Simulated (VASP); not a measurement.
# TiN (Fm-3m) in VASP: single point with PBE+D3(BJ)

Aim: the single point of TiN with PBE+D3(BJ).

All numbers are computed with VASP 6.6.1; they aren't measurements. Logs are shortened: lines on timing, memory, paths and dates and some standing lists are left out, and cuts for length are marked.

**1. The cell of the first run**

Symmetry: Fm-3m, No. 225, cubic system. Conventional cell: a = 4.205 Å, b = 4.205 Å, c = 4.205 Å, α = 90.00°, β = 90.00°, γ = 90.00°. Ti (site symmetry m-3m) has 6 N at 2.10 Å within 2.8 Å. N (site symmetry m-3m) has 6 Ti at 2.10 Å within 2.8 Å.

**2. Single point, PBE+D3(BJ)**

Contents of INCAR:

```
SYSTEM = TiN
PREC = Accurate ; ENCUT = 600
EDIFF = 1E-6 ; ISMEAR = 0
SIGMA = 0.1 ; LREAL = .False.
LASPH = .True. ; NELM = 120
ALGO = Normal ; ISIF = 2
LWAVE = .False. ; LCHARG = .False.
GGA = PE ; IVDW = 12
NBANDS = 16 ; GGA_COMPAT = .False.
```

Contents of KPOINTS:

```
Automatic mesh
0
Gamma
  18 18 18
  0 0 0
```

Contents of POSCAR:

```
TiN
1.0
    0.0000000000      2.1027307799      2.1027307799
    2.1027307799      0.0000000000      2.1027307799
    2.1027307799      2.1027307799      0.0000000000
Ti N
1 1
Direct
    0.0000000000      0.0000000000      0.0000000000
    0.5000000000      0.5000000000      0.5000000000
```

Potentials or basis: VASP PAW PBE potentials, release 64 (Ti_sv, N).

On the command line:

```console
> cat potpaw_PBE.64/Ti_sv/POTCAR potpaw_PBE.64/N/POTCAR > POTCAR
> mpirun -np 1 vasp_std > vasp.out
```

OUTCAR:

```text
SYSTEM = TiN
   PREC = Accurate
   ENCUT = 600
   EDIFF = 1E-6
   ISMEAR = 0
   LREAL = .False.
   LASPH = .True.
   NELM = 120
   ISIF = 2
   GGA = PE
   IVDW = 12
 IVDW          = 12

 ion  position               nearest neighbor table
   1  0.000  0.000  0.000-   2 2.10   2 2.10   2 2.10   2 2.10   2 2.10   2 2.10
   2  0.500  0.500  0.500-   1 2.10   1 2.10   1 2.10   1 2.10   1 2.10   1 2.10

  LATTYP: Found a face centered cubic cell.
 ALAT       =     4.2054615598

  Lattice vectors:

 A1 = (   0.0000000000,   2.1027307799,   2.1027307799)
 A2 = (   2.1027307799,   0.0000000000,   2.1027307799)
 A3 = (   2.1027307799,   2.1027307799,   0.0000000000)

Analysis of symmetry for initial positions (statically):
=====================================================================
 Subroutine PRICEL returns:
 Original cell was already a primitive cell.

 Routine SETGRP: Setting up the symmetry group for a
 face centered cubic supercell.

 Subroutine GETGRP returns: Found 48 space group operations
 (whereof 48 operations were pure point group operations)
 out of a pool of 48 trial point group operations.

The static configuration has the point symmetry O_h .

Analysis of symmetry for dynamics (positions and initial velocities):
=====================================================================
 Subroutine PRICEL returns:
 Original cell was already a primitive cell.

 Routine SETGRP: Setting up the symmetry group for a
 face centered cubic supercell.

 Subroutine GETGRP returns: Found 48 space group operations
 (whereof 48 operations were pure point group operations)
 out of a pool of 48 trial point group operations.

The dynamic configuration has the point symmetry O_h .

 Subroutine INISYM returns: Found 48 space group operations
 (whereof 48 operations are pure point group operations),
 and found     1 'primitive' translations

----------------------------------------------------------------------------------------

                                     Primitive cell

  volume of cell :      18.5944

  direct lattice vectors                    reciprocal lattice vectors
     0.000000000  2.102730780  2.102730780    -0.237786028  0.237786028  0.237786028
     2.102730780  0.000000000  2.102730780     0.237786028 -0.237786028  0.237786028
     2.102730780  2.102730780  0.000000000     0.237786028  0.237786028 -0.237786028

  length of vectors
     2.973710387  2.973710387  2.973710387     0.411857482  0.411857482  0.411857482

  position of ions in fractional coordinates (direct lattice)
     0.000000000  0.000000000  0.000000000
[... 79 lines left out ...]
   LREAL  =      F    real-space projection
   EDIFFG = 0.1E-04   stopping-criterion for IOM
   NSW    =      0    number of steps for IOM
   IBRION =     -1    ionic relax: 0-MD 1-quasi-New 2-CG
   NFREE  =      0    steps in history (QN), initial steepest desc. (CG)
   ISIF   =      2    stress and relaxation
   ISYM   =      2    0-nonsym 1-usesym 2-fastsym
   POTIM  = 0.5000    time-step for ionic-motion
   TEBEG  =    0.0;   TEEND  =   0.0 temperature during run
   PSTRESS=    0.0 pullay stress
   NELECT =      17.0000    total number of electrons
   NUPDOWN=      -1.0000    fix difference up-down
   EMIN   =  10.00;   EMAX   =-10.00  energy-range for DOS
   EFERMI =   0.00;   METHOD = LEGACY
   ISMEAR =     0;   SIGMA  =   0.10  broadening in eV -4-tet -1-fermi 0-gaus
   EFERMI_NEDOS =   21; number of points for ismear=-14 and -15
   IALGO  =     38    algorithm
   IMIX   =      4    mixing-type and parameters
     AMIX     =   0.40;   BMIX     =  1.00
     AMIX_MAG =   1.60;   BMIX_MAG =  1.00
  volume/ion in A,a.u.               =       9.30        62.74
  Fermi-wavevector in a.u.,A,eV,Ry     =   1.588903  3.002592 34.349455  2.524614
  Thomas-Fermi vector in A             =   2.687835
   LORBIT       =      0    0 simple, 1 ext, 2 COOP (PROOUT), +10 PAW based schemes
   GGA     = PE    functional components
   LHFCALC =     F    Hartree Fock is set to
   AEXX    =    0.0000 exact exchange contribution
   IVDW    =    12    specifies the selected vdW correction
   LEPSILON=     F    determine dielectric tensor
   LRPA    =     F    only Hartree local field effects (RPA)
 non-spin polarized calculation
 Gauss-broadening in eV      SIGMA  =   0.10
  energy-cutoff  :      600.00
  volume of cell :       18.59
 maximum number of plane-waves:       636
   NGX = 11   NGY = 11   NGZ = 11

 number of electron      16.9999998 magnetization

 Free energy of the ion-electron system (eV)
  ---------------------------------------------------
  ext. energy  EPLUGINS =         0.00000000
  ---------------------------------------------------
  free energy    TOTEN  =       -19.62298606 eV

  energy without entropy =      -19.61890120  energy(sigma->0) =      -19.62094363

 E-fermi :  11.8048     XC(G=0): -13.1630

 val. band max:       11.7715556409   @ k =  -0.1667   0.1111   0.0000
 cond. band min:      11.8109184155   @ k =   0.1111   0.0556   0.0000
 fundamental gap:      0.0393627746
 Fermi energy:        11.8047705556

 k-point     1 :       0.0000    0.0000    0.0000
  band No.  band energies     occupation
      1     -46.0307      2.00000
      2     -21.9912      2.00000
      3     -21.9912      2.00000
      4     -21.9912      2.00000
      5      -5.4607      2.00000
      6       9.7227      2.00000
[... 433 lines left out ...]
      3     -22.0435      2.00000
      4     -22.0107      2.00000
      5      -4.3765      2.00000
      6       6.2302      2.00000
[... 8 lines left out ...]
     15      24.9555      0.00000
     16      29.1722      0.00000

 [... further k-points ...]

------------------------ aborting loop because EDIFF is reached ----------------------------------------

 Edisp (eV)   -0.96157

 E8    (eV) :    -0.4060

  FORCE on cell =-STRESS in cart. coord.  units (eV):
  Direction    XX          YY          ZZ          XY          YZ          ZX
  --------------------------------------------------------------------------------------
  -------------------------------------------------------------------------------------
  Total       0.04432     0.04432     0.04432    -0.00000    -0.00000     0.00000
  in kB       3.81920     3.81920     3.81920    -0.00000    -0.00000     0.00000
  external pressure =        3.82 kB  Pullay stress =        0.00 kB

 VOLUME and BASIS-vectors are now :
 -----------------------------------------------------------------------------
  energy-cutoff  :      600.00
  volume of cell :       18.59
      direct lattice vectors                 reciprocal lattice vectors
     0.000000000  2.102730780  2.102730780    -0.237786028  0.237786028  0.237786028
     2.102730780  0.000000000  2.102730780     0.237786028 -0.237786028  0.237786028
     2.102730780  2.102730780  0.000000000     0.237786028  0.237786028 -0.237786028

 POSITION                                       TOTAL-FORCE (eV/Angst)
 -----------------------------------------------------------------------------------
      0.00000      0.00000      0.00000        -0.000000     -0.000000      0.000000
      2.10273      2.10273      2.10273         0.000000      0.000000     -0.000000
 -----------------------------------------------------------------------------------
    total drift:                                0.000000     -0.000000     -0.000000

  FREE ENERGIE OF THE ION-ELECTRON SYSTEM (eV)
  ---------------------------------------------------
  free  energy   TOTEN  =       -20.5845525913 eV

  energy  without entropy=      -20.5804677245  energy(sigma->0) =      -20.58251016
```

stdout:

```text
POSCAR found type information on POSCAR TiN
 POSCAR found :  2 types and       2 ions
 scaLAPACK will be used
 LDA part: xc-table for (Slater+PW92), standard interpolation
 POSCAR, INCAR and KPOINTS ok, starting setup
 FFT: planning ... GRIDC
 FFT: planning ... GRID_SOFT
 FFT: planning ... GRID
 WAVECAR not read
 entering main loop
```

Run time: 44 s. Hardware: 1 thread of Intel Xeon 8481C, shared host; peak memory 0.2 GiB.

What came out:

```yaml
Free_energy: -20.5846 eV
Pressure: 0.4 GPa
Band_gap_on_the_k_mesh: zero (an odd number of electrons rules out a gap without spin polarisation)
Dispersion_energy_per_atom: -0.481 eV
```

Caveat: an odd number of electrons without spin polarisation forces a metal; a magnetic or distorted state may lie lower.

The gap in the log of VASP goes by the Fermi energy; the results here count the filled bands.